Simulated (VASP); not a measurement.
# Ta4Ge (I4/mmm) in VASP: notebook

The runs below take Ta4Ge through single point, with PBE.

Everything below comes from runs of VASP 6.6.1. Logs are shortened: lines on timing, memory, paths and dates and some standing lists are left out, and cuts for length are marked.

## (1) The cell of the first run

It takes space group I4/mmm (No. 139, tetragonal). The conventional cell has a = 6.438 Å, b = 6.438 Å, c = 5.244 Å, α = 90.00°, β = 90.00°, γ = 90.00°. Ta (site symmetry m2m) has 3 Ge at 2.58 to 3.28 Å and 4 Ta at 2.69 to 2.78 Å within 3.4 Å. Ge (site symmetry 4/mmm) has 12 Ta at 2.58 to 3.28 Å within 3.4 Å.

## (2) Single point, PBE

The input, INCAR:

```
  PREC = Accurate
  ENCUT = 500
  EDIFF = 1E-6
  ISMEAR = 0
  SIGMA = 0.2
  LREAL = F
  LASPH = T
  NELM = 120
  ALGO = Normal
  ISIF = 2
  LWAVE = F
  LCHARG = T
  GGA = PE
  LELF = T
  LVHAR = T
  NBANDS = 37
  GGA_COMPAT = F
```

The input, KPOINTS:

```
Automatic mesh
0
Gamma
  4 4 4
```

The input, POSCAR:

```
Ta4Ge
1.0
   -3.2188270877      3.2188270877      2.6218367642
    3.2188270877     -3.2188270877      2.6218367642
    3.2188270877      3.2188270877     -2.6218367642
Ta Ge
4 1
Direct
    0.2839104520      0.2839104520      0.5678209040
    0.7160895480      0.7160895480      0.4321790960
    0.7160895480      0.2839104520      0.0000000000
    0.2839104520      0.7160895480      0.0000000000
    0.0000000000      0.0000000000      0.0000000000
```

Potentials or basis: VASP PAW PBE potentials, release 64 (Ta_pv, Ge_d).

Run with:

```bash
$ cat potpaw_PBE.64/Ta_pv/POTCAR potpaw_PBE.64/Ge_d/POTCAR > POTCAR
$ mpirun -np 1 vasp_std > vasp.out
```

OUTCAR:

```text
PREC = Accurate
   ENCUT = 500
   EDIFF = 1E-6
   ISMEAR = 0
   LREAL = F
   LASPH = T
   NELM = 120
   ISIF = 2
   GGA = PE

 ion  position               nearest neighbor table
   1  0.284  0.284  0.568-   5 2.58   2 2.69   2 2.69   3 2.78   4 2.78
   2  0.716  0.716  0.432-   5 2.58   1 2.69   1 2.69   3 2.78   4 2.78
   3  0.716  0.284  0.000-   5 2.58   4 2.69   4 2.69   1 2.78   2 2.78
   4  0.284  0.716  0.000-   5 2.58   3 2.69   3 2.69   1 2.78   2 2.78
   5  0.000  0.000  0.000-   1 2.58   3 2.58   4 2.58   2 2.58

  LATTYP: Found a body centered tetragonal cell.
 ALAT       =     6.4376541754
 C/A-ratio  =     0.8145317200

  Lattice vectors:

 A1 = (  -3.2188270877,   3.2188270877,   2.6218367642)
 A2 = (   3.2188270877,  -3.2188270877,   2.6218367642)
 A3 = (   3.2188270877,   3.2188270877,  -2.6218367642)

Analysis of symmetry for initial positions (statically):
=====================================================================
 Subroutine PRICEL returns:
 Original cell was already a primitive cell.

 Routine SETGRP: Setting up the symmetry group for a
 body centered tetragonal supercell.

 Subroutine GETGRP returns: Found 16 space group operations
 (whereof 16 operations were pure point group operations)
 out of a pool of 16 trial point group operations.

The static configuration has the point symmetry D_4h.

Analysis of symmetry for dynamics (positions and initial velocities):
=====================================================================
 Subroutine PRICEL returns:
 Original cell was already a primitive cell.

 Routine SETGRP: Setting up the symmetry group for a
 body centered tetragonal supercell.

 Subroutine GETGRP returns: Found 16 space group operations
 (whereof 16 operations were pure point group operations)
 out of a pool of 16 trial point group operations.

The dynamic configuration has the point symmetry D_4h.

 Subroutine INISYM returns: Found 16 space group operations
 (whereof 16 operations are pure point group operations),
 and found     1 'primitive' translations

----------------------------------------------------------------------------------------

                                     Primitive cell

  volume of cell :     108.6578

  direct lattice vectors                    reciprocal lattice vectors
    -3.218827088  3.218827088  2.621836764     0.000000000  0.155336086  0.190705999
     3.218827088 -3.218827088  2.621836764     0.155336086  0.000000000  0.190705999
     3.218827088  3.218827088 -2.621836764     0.155336086  0.155336086  0.000000000

  length of vectors
     5.253163205  5.253163205  5.253163205     0.245963570  0.245963570  0.219678399

  position of ions in fractional coordinates (direct lattice)
     0.283910452  0.283910452  0.567820904
     0.716089548  0.716089548  0.432179096
     0.716089548  0.283910452  0.000000000
     0.283910452  0.716089548  0.000000000
     0.000000000  0.000000000  0.000000000

  ion indices of the primitive-cell ions
   primitive index   ion index
                 1           1
                 2           2
                 3           3
                 4           4
                 5           5

----------------------------------------------------------------------------------------

 KPOINTS: Automatic mesh

Automatic generation of k-mesh.
 Grid dimensions read from file:
 generate k-points for:    4    4    4

 Generating k-lattice:

  Cartesian coordinates                     Fractional coordinates (reciprocal lattice)
     0.000000000  0.038834021  0.047676500     0.250000000  0.000000000  0.000000000
     0.038834021  0.000000000  0.047676500     0.000000000  0.250000000  0.000000000
     0.038834021  0.038834021  0.000000000     0.000000000  0.000000000  0.250000000

  Length of vectors
     0.061490892  0.061490892  0.054919600

  Shift w.r.t. Gamma in fractional coordinates (k-lattice)
     0.000000000  0.000000000  0.000000000

 Subroutine IBZKPT returns following result:
 ===========================================

 Found     13 irreducible k-points:

 Following reciprocal coordinates:
            Coordinates               Weight
  0.000000  0.000000  0.000000      1.000000
  0.250000  0.000000  0.000000      8.000000
  0.500000  0.000000  0.000000      4.000000
  0.250000  0.250000  0.000000      8.000000
  0.500000  0.250000  0.000000     16.000000
 -0.250000  0.250000  0.000000      4.000000
  0.500000  0.500000  0.000000      2.000000
  0.250000  0.250000  0.250000      2.000000
 -0.250000  0.250000  0.250000      4.000000
  0.500000  0.500000  0.250000      4.000000
 -0.250000  0.500000  0.250000      8.000000
 -0.250000 -0.250000  0.250000      2.000000
  0.500000  0.500000  0.500000      1.000000
   k-points           NKPTS =     13   k-points in BZ     NKDIM =     13   number of bands    NBANDS=     37
   number of dos      NEDOS =    301   number of ions     NIONS =      5
   total plane-waves  NPLWV =  64000
   dimension x,y,z NGX =    40 NGY =   40 NGZ =   40
   dimension x,y,z NGXF=    80 NGYF=   80 NGZF=   80
   ions per type =               4   1
   NGX,Y,Z   is equivalent  to a cutoff of  12.66, 12.66, 12.66 a.u.
   NGXF,Y,Z  is equivalent  to a cutoff of  25.32, 25.32, 25.32 a.u.
 SYSTEM =  unknown system
   PREC   = accura    normal or accurate (medium, high low for compatibility)
   ISTART =      0    job   : 0-new  1-cont  2-samecut
   ICHARG =      2    charge: 1-file 2-atom 10-const
   ISPIN  =      1    spin polarized calculation?
   LNONCOLLINEAR =      F non collinear calculations
   LSORBIT =      F    spin-orbit coupling
   LASPH  =      T    aspherical Exc in radial PAW
   ENCUT  =  500.0 eV  36.75 Ry    6.06 a.u.   9.58  9.58  9.58*2*pi/ulx,y,z
   NELM   =    120;   NELMIN=  2; NELMDL= -5     # of ELM steps
   EDIFF  = 0.1E-05   stopping-criterion for ELM
   LREAL  =      F    real-space projection
   EDIFFG = 0.1E-04   stopping-criterion for IOM
   NSW    =      0    number of steps for IOM
   IBRION =     -1    ionic relax: 0-MD 1-quasi-New 2-CG
   NFREE  =      0    steps in history (QN), initial steepest desc. (CG)
   ISIF   =      2    stress and relaxation
   ISYM   =      2    0-nonsym 1-usesym 2-fastsym
   POTIM  = 0.5000    time-step for ionic-motion
   TEBEG  =    0.0;   TEEND  =   0.0 temperature during run
   PSTRESS=    0.0 pullay stress
   NELECT =      58.0000    total number of electrons
   NUPDOWN=      -1.0000    fix difference up-down
   EMIN   =  10.00;   EMAX   =-10.00  energy-range for DOS
   EFERMI =   0.00;   METHOD = LEGACY
   ISMEAR =     0;   SIGMA  =   0.20  broadening in eV -4-tet -1-fermi 0-gaus
   EFERMI_NEDOS =   21; number of points for ismear=-14 and -15
   IALGO  =     38    algorithm
   IMIX   =      4    mixing-type and parameters
     AMIX     =   0.40;   BMIX     =  1.00
     AMIX_MAG =   1.60;   BMIX_MAG =  1.00
  volume/ion in A,a.u.               =      21.73       146.65
  Fermi-wavevector in a.u.,A,eV,Ry     =   1.327997  2.509551 23.994919  1.763577
  Thomas-Fermi vector in A             =   2.457268
   LORBIT       =      0    0 simple, 1 ext, 2 COOP (PROOUT), +10 PAW based schemes
   GGA     = PE    functional components
   LHFCALC =     F    Hartree Fock is set to
   AEXX    =    0.0000 exact exchange contribution
   IVDW    =     0    specifies the selected vdW correction
   LEPSILON=     F    determine dielectric tensor
   LRPA    =     F    only Hartree local field effects (RPA)
 non-spin polarized calculation
 Gauss-broadening in eV      SIGMA  =   0.20
  energy-cutoff  :      500.00
  volume of cell :      108.66
 maximum number of plane-waves:      2777
 NGX is ok and might be reduce to    40
   NGX = 19   NGY = 19   NGZ = 19

 number of electron      58.0000002 magnetization

 Free energy of the ion-electron system (eV)
  ---------------------------------------------------
  ext. energy  EPLUGINS =         0.00000000
  ---------------------------------------------------
  free energy    TOTEN  =       -45.28394903 eV

  energy without entropy =      -45.12116252  energy(sigma->0) =      -45.20255577

 E-fermi :   4.4273     XC(G=0): -11.2834

 val. band max:        4.4187935072   @ k =   0.5000   0.2500   0.0000
 cond. band min:       4.4405279894   @ k =   0.2500   0.2500   0.0000
 fundamental gap:      0.0217344821
 Fermi energy:         4.4273177034

 k-point     1 :       0.0000    0.0000    0.0000
  band No.  band energies     occupation
      1     -30.3355      2.00000
      2     -30.3355      2.00000
      3     -30.0234      2.00000
      4     -30.0130      2.00000
      5     -30.0130      2.00000
      6     -29.8783      2.00000
[... 29 lines left out ...]
     36       7.6507      0.00000
     37       7.7092      0.00000

 k-point     2 :       0.2500    0.0000    0.0000
  band No.  band energies     occupation
      1     -30.2195      2.00000
      2     -30.1935      2.00000
      3     -30.0440      2.00000
      4     -29.9692      2.00000
      5     -29.9442      2.00000
      6     -29.9003      2.00000
[... 29 lines left out ...]
     36       6.9240      0.00000
     37       7.1761      0.00000

 k-point     3 :       0.5000    0.0000    0.0000
  band No.  band energies     occupation
      1     -30.1154      2.00000
      2     -30.0375      2.00000
      3     -29.9761      2.00000
      4     -29.9414      2.00000
      5     -29.8224      2.00000
      6     -29.7594      2.00000
[... 29 lines left out ...]
     36       6.8530      0.00000
     37       7.7016      0.00000
[... 321 lines left out ...]
 k-point    12 :      -0.2500   -0.2500    0.2500
  band No.  band energies     occupation
      1     -30.1494      2.00000
      2     -30.0145      2.00000
      3     -30.0145      2.00000
      4     -29.9608      2.00000
      5     -29.7717      2.00000
      6     -29.7177      2.00000
[... 29 lines left out ...]
     36       7.3934      0.00000
     37       7.3936      0.00000

 k-point    13 :       0.5000    0.5000    0.5000
  band No.  band energies     occupation
      1     -30.4007      2.00000
      2     -30.2727      2.00000
      3     -30.1212      2.00000
      4     -30.0420      2.00000
      5     -29.8937      2.00000
      6     -29.8937      2.00000
[... 29 lines left out ...]
     36       7.3914      0.00000
     37       7.8142      0.00000

------------------------ aborting loop because EDIFF is reached ----------------------------------------

  FORCE on cell =-STRESS in cart. coord.  units (eV):
  Direction    XX          YY          ZZ          XY          YZ          ZX
  --------------------------------------------------------------------------------------
  -------------------------------------------------------------------------------------
  Total        0.3408842      0.3408842      0.2292816      0.0000000     -0.0000000      0.0000000
  in kB        5.0263942      5.0263942      3.3807948      0.0000000     -0.0000000      0.0000000
  external PRESSURE =       4.4778610 kB  Pullay stress =       0.0000000 kB

 VOLUME and BASIS-vectors are now :
 -----------------------------------------------------------------------------
  energy-cutoff  :      500.00
  volume of cell :      108.66
      direct lattice vectors                 reciprocal lattice vectors
    -3.218827088  3.218827088  2.621836764     0.000000000  0.155336086  0.190705999
     3.218827088 -3.218827088  2.621836764     0.155336086  0.000000000  0.190705999
     3.218827088  3.218827088 -2.621836764     0.155336086  0.155336086  0.000000000

 POSITION                                       TOTAL-FORCE (eV/Angst)
 -----------------------------------------------------------------------------------
      1.82772      1.82772      0.00000        -0.061189     -0.061189     -0.000000
      1.39111      1.39111      2.62184         0.061189      0.061189      0.000000
     -1.39111      1.39111      2.62184        -0.061189      0.061189      0.000000
      1.39111     -1.39111      2.62184         0.061189     -0.061189     -0.000000
      0.00000      0.00000      0.00000         0.000000      0.000000     -0.000000
 -----------------------------------------------------------------------------------
    total drift:                               -0.000000     -0.000000     -0.000000

  FREE ENERGIE OF THE ION-ELECTRON SYSTEM (eV)
  ---------------------------------------------------
  free  energy   TOTEN  =       -45.2839490273 eV

  energy  without entropy=      -45.1211625189  energy(sigma->0) =      -45.20255577
```

Run time: 22 s. Hardware: 1 thread of Intel Xeon 6975P-C (Granite Rapids), shared host; peak memory 0.25 GiB.

What came out:

* Free energy: -45.2839 eV
* Pressure: 0.4 GPa
* Largest force: 0.087 eV/Å
* Band gap on the k mesh: zero (band 29 reaches 4.84 eV, above the bottom of band 30 at 4.02 eV)

Forces in eV/Å, atoms in the order of the input:
```
Ta  -0.061 -0.061  0.000
Ta   0.061  0.061  0.000
Ta  -0.061  0.061  0.000
Ta   0.061 -0.061  0.000
Ge   0.000  0.000  0.000
```

Levels at points of the mesh, in eV from the Fermi level:
| k point | band 26 | band 27 | band 28 | band 29 | band 30 | band 31 | band 32 | band 33 |
| --- | --- | --- | --- | --- | --- | --- | --- | --- |
| (0.00, 0.00, 0.00) | -1.90 | -0.07 | 0.19 | 0.19 | 1.26 | 1.46 | 2.49 | 2.49 |
| (0.50, 0.00, 0.00) | -0.67 | -0.59 | -0.36 | -0.09 | -0.07 | 1.04 | 1.22 | 1.34 |
| (0.50, 0.50, 0.00) | -1.06 | -1.05 | -0.96 | -0.59 | -0.40 | -0.21 | 0.69 | 1.20 |
| (0.50, 0.50, 0.50) | -1.51 | -1.47 | -0.92 | 0.12 | 0.17 | 0.17 | 0.84 | 0.84 |

Caveat: the k points lie up to 0.39 Å⁻¹ apart; spin-orbit coupling is left out, which moves the levels of the heavy elements.

(Part 1 of 2 ends here.)
